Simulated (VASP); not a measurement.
Input of a VASP 6.6.1 run:

INCAR

```
PREC = Accurate ; ENCUT = 520
EDIFF = 1E-7 ; ISMEAR = 0
SIGMA = 0.02 ; LREAL = F
LASPH = T ; NELM = 120
ALGO = Normal ; ISIF = 2
LWAVE = F ; LCHARG = F
GGA = PS ; IBRION = 2
NSW = 60 ; EDIFFG = -0.002
GGA_COMPAT = F ; NELMIN = 4
```

The input KPOINTS:

```
regular mesh
0
Gamma
  9 9 4
```

The input POSCAR:

```
ZnO
1.0
    3.2139250982      0.0000000000      0.0000000000
   -1.6069625491      2.7833407809      0.0000000000
    0.0000000000      0.0000000000      5.2924157721
Zn O
2 2
Direct
    0.3333333333      0.6666666667      0.0041973022
    0.6666666667      0.3333333333      0.5041973022
    0.3333333333      0.6666666667      0.3778026978
    0.6666666667      0.3333333333      0.8778026978
```

Potentials or basis: VASP PAW PBE potentials, release 64 (Zn, O).

The run is started by

```sh
$ cat potpaw_PBE.64/Zn/POTCAR potpaw_PBE.64/O/POTCAR > POTCAR
$ mpirun -np 1 vasp_std > vasp.out
```

**Question.** Predict the energy gained by relaxing.

**Answer.** 0.0 meV/atom.

**Question.** What does it give for the band gap on the k mesh?

**Answer.** 0.65 eV.

Stress tensor (GPa, compression positive):
```
 0.98  0.00  0.00
 0.00  0.98  0.00
 0.00  0.00 -1.23
```

Caveat: the cell differs from its parent crystal (strained cell); semilocal functionals underestimate gaps, and a narrow one can read as zero; the PAW data sets were made with another functional, which shifts forces and pressure a little.

The PBEsol relaxation behind this (4 atoms in its input) took 1.7 min of wall time on one MPI rank of Intel Xeon 8259CL. The host was shared, so the time is rough.
